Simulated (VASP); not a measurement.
# Te2Pt in VASP: single point with PBEsol+D3(BJ)

Aim: the single point of Te2Pt with PBEsol+D3(BJ).

Everything below comes from runs of VASP 6.6.1. Logs are shortened: lines on timing, memory, paths and dates and some standing lists are left out, and cuts for length are marked.

## 1. The cell of the first run

The cell holds a slab with vacuum, 3 atoms: a = 3.938 Å, b = 3.938 Å, c = 26.340 Å, α = 90.00°, β = 90.00°, γ = 120.00°.

## 2. Single point, PBEsol+D3(BJ)

INCAR reads:

```
SYSTEM = Te2Pt
PREC     = Accurate       ! precision mode
ENCUT    = 400            ! plane-wave cutoff, eV
EDIFF    = 1E-6           ! SCF threshold, eV
ISMEAR   = 0              ! smearing method
SIGMA    = 0.04           ! smearing width, eV
LREAL    = .FALSE.        ! projectors in reciprocal space
LASPH    = .TRUE.         ! aspherical terms in the spheres
NELM     = 120            ! most SCF steps
ALGO     = Normal         ! electronic algorithm
ISIF     = 2              ! what is computed and relaxed
LWAVE    = .FALSE.        ! write WAVECAR
LCHARG   = .TRUE.         ! write CHGCAR
LDIPOL   = .TRUE.       
IDIPOL   = 3            
DIPOL    = 0.5 0.5 0.345
GGA      = PS             ! functional
IVDW     = 12             ! dispersion correction
LELF     = .TRUE.         ! ELF
LVHAR    = .TRUE.       
LVACPOTAV= .TRUE.       
NBANDS   = 18             ! bands
GGA_COMPAT= .FALSE.      
NELMDL   = -8
```

KPOINTS reads:

```
Automatic mesh
0
G
  12 12 1
  0 0 0
```

POSCAR reads:

```
Te2Pt
1.0
    3.9382090577      0.0000000000      0.0000000000
   -1.9691045288      3.4105890894      0.0000000000
    0.0000000000      0.0000000000     26.3400000000
Te Pt
2 1
Direct
    0.3333333333      0.6666666667      0.2924465165
    0.6666666667      0.3333333333      0.3975924237
    0.0000000000      0.0000000000      0.3452242628
```

Potentials or basis: VASP PAW PBE potentials, release 64 (Te, Pt).

Run with:

```sh
$ cat potpaw_PBE.64/Te/POTCAR potpaw_PBE.64/Pt/POTCAR > POTCAR
$ mpirun -np 1 vasp_std > vasp.out
```

OUTCAR:

```text
SYSTEM = Te2Pt
   PREC = Accurate
   ENCUT = 400
   EDIFF = 1E-6
   ISMEAR = 0
   LREAL = .FALSE.
   LASPH = .TRUE.
   NELM = 120
   ISIF = 2
   GGA = PS
   IVDW = 12
   NELMDL = -8
 IVDW          = 12

 ion  position               nearest neighbor table
   1  0.333  0.667  0.292-   3 2.67   3 2.67   3 2.67   2 3.58   2 3.58   2 3.58
   2  0.667  0.333  0.398-   3 2.66   3 2.66   3 2.66   1 3.58   1 3.58   1 3.58
   3  0.000  0.000  0.345-   2 2.66   2 2.66   2 2.66   1 2.67   1 2.67   1 2.67

  LATTYP: Found a hexagonal cell.
 ALAT       =     3.9382090577
 C/A-ratio  =     6.6883193894

  Lattice vectors:

 A1 = (   3.9382090577,   0.0000000000,   0.0000000000)
 A2 = (  -1.9691045288,   3.4105890894,   0.0000000000)
 A3 = (   0.0000000000,   0.0000000000,  26.3400000000)

Analysis of symmetry for initial positions (statically):
=====================================================================
 Subroutine PRICEL returns:
 Original cell was already a primitive cell.

 Routine SETGRP: Setting up the symmetry group for a
 hexagonal supercell.

 Subroutine GETGRP returns: Found  6 space group operations
 (whereof  6 operations were pure point group operations)
 out of a pool of 24 trial point group operations.

The static configuration has the point symmetry C_3v.

Analysis of symmetry for dynamics (positions and initial velocities):
=====================================================================
 Subroutine PRICEL returns:
 Original cell was already a primitive cell.

 Routine SETGRP: Setting up the symmetry group for a
 hexagonal supercell.

 Subroutine GETGRP returns: Found  6 space group operations
 (whereof  6 operations were pure point group operations)
 out of a pool of 24 trial point group operations.

The dynamic configuration has the point symmetry C_3v.

 Subroutine INISYM returns: Found  6 space group operations
 (whereof  6 operations are pure point group operations),
 and found     1 'primitive' translations

----------------------------------------------------------------------------------------

                                     Primitive cell

  volume of cell :     353.7887

  direct lattice vectors                    reciprocal lattice vectors
     3.938209058  0.000000000  0.000000000     0.253922528  0.146602240  0.000000000
    -1.969104529  3.410589089  0.000000000     0.000000000  0.293204480  0.000000000
     0.000000000  0.000000000 26.340000000     0.000000000  0.000000000  0.037965072

  length of vectors
     3.938209058  3.938209058 26.340000000     0.293204480  0.293204480  0.037965072

  position of ions in fractional coordinates (direct lattice)
     0.333333333  0.666666667  0.292446517
     0.666666667  0.333333333  0.397592424
     0.000000000  0.000000000  0.345224263

  ion indices of the primitive-cell ions
   primitive index   ion index
                 1           1
                 2           2
                 3           3

----------------------------------------------------------------------------------------

 KPOINTS: Automatic mesh

Automatic generation of k-mesh.
 Grid dimensions read from file:
 generate k-points for:   12   12    1

 Generating k-lattice:

  Cartesian coordinates                     Fractional coordinates (reciprocal lattice)
     0.021160211  0.012216853  0.000000000     0.083333333  0.000000000  0.000000000
     0.000000000  0.024433707  0.000000000     0.000000000  0.083333333  0.000000000
     0.000000000  0.000000000  0.037965072     0.000000000  0.000000000  1.000000000

  Length of vectors
     0.024433707  0.024433707  0.037965072

  Shift w.r.t. Gamma in fractional coordinates (k-lattice)
     0.000000000  0.000000000  0.000000000

 Subroutine IBZKPT returns following result:
 ===========================================

 Found     19 irreducible k-points:

 Following reciprocal coordinates:
            Coordinates               Weight
  0.000000  0.000000  0.000000      1.000000
  0.083333  0.000000  0.000000      6.000000
  0.166667  0.000000  0.000000      6.000000
  0.250000  0.000000  0.000000      6.000000
  0.333333  0.000000  0.000000      6.000000
  0.416667  0.000000  0.000000      6.000000
[... 11 lines left out ...]
  0.333333  0.250000  0.000000     12.000000
  0.333333  0.333333  0.000000      2.000000
   k-points           NKPTS =     19   k-points in BZ     NKDIM =     19   number of bands    NBANDS=     18
   number of dos      NEDOS =    301   number of ions     NIONS =      3
   total plane-waves  NPLWV = 141120
   dimension x,y,z NGX =    28 NGY =   28 NGZ =  180
   dimension x,y,z NGXF=    56 NGYF=   56 NGZF=  360
   ions per type =               2   1
   NGX,Y,Z   is equivalent  to a cutoff of  11.82, 11.82, 11.36 a.u.
   NGXF,Y,Z  is equivalent  to a cutoff of  23.64, 23.64, 22.72 a.u.
 SYSTEM =  Te2Pt
   PREC   = accura    normal or accurate (medium, high low for compatibility)
   ISTART =      0    job   : 0-new  1-cont  2-samecut
   ICHARG =      2    charge: 1-file 2-atom 10-const
   ISPIN  =      1    spin polarized calculation?
   LNONCOLLINEAR =      F non collinear calculations
   LSORBIT =      F    spin-orbit coupling
   LASPH  =      T    aspherical Exc in radial PAW
   ENCUT  =  400.0 eV  29.40 Ry    5.42 a.u.   6.42  6.42 42.95*2*pi/ulx,y,z
   NELM   =    120;   NELMIN=  2; NELMDL= -8     # of ELM steps
   EDIFF  = 0.1E-05   stopping-criterion for ELM
   LREAL  =      F    real-space projection
   EDIFFG = 0.1E-04   stopping-criterion for IOM
   NSW    =      0    number of steps for IOM
   IBRION =     -1    ionic relax: 0-MD 1-quasi-New 2-CG
   NFREE  =      0    steps in history (QN), initial steepest desc. (CG)
   ISIF   =      2    stress and relaxation
   ISYM   =      2    0-nonsym 1-usesym 2-fastsym
   POTIM  = 0.5000    time-step for ionic-motion
   TEBEG  =    0.0;   TEEND  =   0.0 temperature during run
   PSTRESS=    0.0 pullay stress
   NELECT =      22.0000    total number of electrons
   NUPDOWN=      -1.0000    fix difference up-down
   EMIN   =  10.00;   EMAX   =-10.00  energy-range for DOS
   EFERMI =   0.00;   METHOD = LEGACY
   ISMEAR =     0;   SIGMA  =   0.04  broadening in eV -4-tet -1-fermi 0-gaus
   EFERMI_NEDOS =   21; number of points for ismear=-14 and -15
   IALGO  =     38    algorithm
   IMIX   =      4    mixing-type and parameters
     AMIX     =   0.40;   BMIX     =  1.00
     AMIX_MAG =   1.60;   BMIX_MAG =  1.00
  volume/ion in A,a.u.               =     117.93       795.83
  Fermi-wavevector in a.u.,A,eV,Ry     =   0.648586  1.225650  5.723483  0.420664
  Thomas-Fermi vector in A             =   1.717267
   LORBIT       =      0    0 simple, 1 ext, 2 COOP (PROOUT), +10 PAW based schemes
   GGA     = PS    functional components
   LHFCALC =     F    Hartree Fock is set to
   AEXX    =    0.0000 exact exchange contribution
   IVDW    =    12    specifies the selected vdW correction
   LEPSILON=     F    determine dielectric tensor
   LRPA    =     F    only Hartree local field effects (RPA)
 non-spin polarized calculation
 Gauss-broadening in eV      SIGMA  =   0.04
  energy-cutoff  :      400.00
  volume of cell :      353.79
 maximum number of plane-waves:      6473
 NGX is ok and might be reduce to    28
   NGX = 13   NGY = 13   NGZ = 85

 dipolmoment           0.000000      0.000000     -0.000000 electrons x Angstroem

 number of electron      21.9999997 magnetization

 dipolmoment           0.000000      0.000000      0.000361 electrons x Angstroem

 Free energy of the ion-electron system (eV)
  ---------------------------------------------------
  ext. energy  EPLUGINS =         0.00000000
  ---------------------------------------------------
  free energy    TOTEN  =       -14.97076509 eV

  energy without entropy =      -14.97076509  energy(sigma->0) =      -14.97076509

 E-fermi :  -1.8203     XC(G=0):  -2.7278

 val. band max:       -2.0282384972   @ k =   0.0000   0.0000   0.0000
 cond. band min:      -1.3758183416   @ k =   0.2500   0.2500   0.0000
 fundamental gap:      0.6524201556
 Fermi energy:        -1.8203252222

 k-point     1 :       0.0000    0.0000    0.0000
  band No.  band energies     occupation
      1     -15.2820      2.00000
      2     -13.1444      2.00000
      3      -7.4585      2.00000
      4      -7.4280      2.00000
      5      -7.4280      2.00000
      6      -5.6246      2.00000
[... 10 lines left out ...]
     17       2.7249      0.00000
     18       3.3935      0.00000

 k-point     2 :       0.0833    0.0000    0.0000
  band No.  band energies     occupation
      1     -15.2011      2.00000
      2     -13.1406      2.00000
      3      -7.4542      2.00000
      4      -7.3890      2.00000
      5      -7.3882      2.00000
      6      -5.6924      2.00000
[... 10 lines left out ...]
     17       2.8356      0.00000
     18       3.4169      0.00000

 k-point     3 :       0.1667    0.0000    0.0000
  band No.  band energies     occupation
      1     -14.9655      2.00000
      2     -13.1332      2.00000
      3      -7.5004      2.00000
      4      -7.2847      2.00000
      5      -7.1900      2.00000
      6      -5.9448      2.00000
[... 10 lines left out ...]
     17       3.1376      0.00000
     18       3.5006      0.00000

 k-point     4 :       0.2500    0.0000    0.0000
  band No.  band energies     occupation
      1     -14.5990      2.00000
      2     -13.1320      2.00000
      3      -7.5331      2.00000
      4      -7.1574      2.00000
      5      -6.9443      2.00000
      6      -6.4167      2.00000
[... 270 lines left out ...]
      4      -7.3390      2.00000
      5      -6.9054      2.00000
      6      -6.1422      2.00000
[... 10 lines left out ...]
     17       5.1269      0.00000
     18       5.1468      0.00000

 k-point    18 :       0.3333    0.2500    0.0000
  band No.  band energies     occupation
      1     -13.3389      2.00000
      2     -13.2106      2.00000
      3      -8.0906      2.00000
      4      -7.3340      2.00000
      5      -7.0550      2.00000
      6      -6.0071      2.00000
[... 10 lines left out ...]
     17       5.1641      0.00000
     18       5.5040      0.00000

 k-point    19 :       0.3333    0.3333    0.0000
  band No.  band energies     occupation
      1     -13.2383      2.00000
      2     -13.2213      2.00000
      3      -7.9673      2.00000
      4      -7.3686      2.00000
      5      -7.3607      2.00000
      6      -5.9405      2.00000
[... 10 lines left out ...]
     17       5.1654      0.00000
     18       5.5277      0.00000

------------------------ aborting loop because EDIFF is reached ----------------------------------------

 Edisp (eV)   -0.87687

 E8    (eV) :    -0.6176

  FORCE on cell =-STRESS in cart. coord.  units (eV):
  Direction    XX          YY          ZZ          XY          YZ          ZX
  --------------------------------------------------------------------------------------
  -------------------------------------------------------------------------------------
  Total      -0.15131    -0.15131     0.11226    -0.00000     0.00000     0.00000
  in kB      -0.68522    -0.68522     0.50836    -0.00000     0.00000     0.00000
  external pressure =       -0.29 kB  Pullay stress =        0.00 kB

 VOLUME and BASIS-vectors are now :
 -----------------------------------------------------------------------------
  energy-cutoff  :      400.00
  volume of cell :      353.79
      direct lattice vectors                 reciprocal lattice vectors
     3.938209058  0.000000000  0.000000000     0.253922528  0.146602240  0.000000000
    -1.969104529  3.410589089  0.000000000     0.000000000  0.293204480  0.000000000
     0.000000000  0.000000000 26.340000000     0.000000000  0.000000000  0.037965072

 POSITION                                       TOTAL-FORCE (eV/Angst)
 -----------------------------------------------------------------------------------
     -0.00000      2.27373      7.70304        -0.000000     -0.000000     -0.010248
      1.96910      1.13686     10.47258         0.000000      0.000000      0.085976
      0.00000      0.00000      9.09321        -0.000000      0.000000     -0.075727
 -----------------------------------------------------------------------------------
    total drift:                               -0.000000      0.000000      0.000292

  FREE ENERGIE OF THE ION-ELECTRON SYSTEM (eV)
  ---------------------------------------------------
  free  energy   TOTEN  =       -15.8476325619 eV

  energy  without entropy=      -15.8476325619  energy(sigma->0) =      -15.84763256

 vacuum level on the upper side and lower side of the slab         2.681         2.677
```

It took 5.1 min on 1 thread of Intel Xeon (Emerald Rapids), shared host; peak memory 0.42 GiB.

Results:

```
Free energy                : -15.8476 eV
Largest force              : 0.086 eV/Å
Band gap on the k mesh     : 0.65 eV (least direct gap 1.27 eV)
Dispersion energy per atom : -0.292 eV
```

Forces in eV/Å, atoms in the order of the input:
```
Te   0.000  0.000 -0.010
Te   0.000  0.000  0.086
Pt   0.000  0.000 -0.076
```

Caveat: the PAW data sets were made with another functional, which shifts forces and pressure a little; spin-orbit coupling is left out, which moves the levels of the heavy elements.
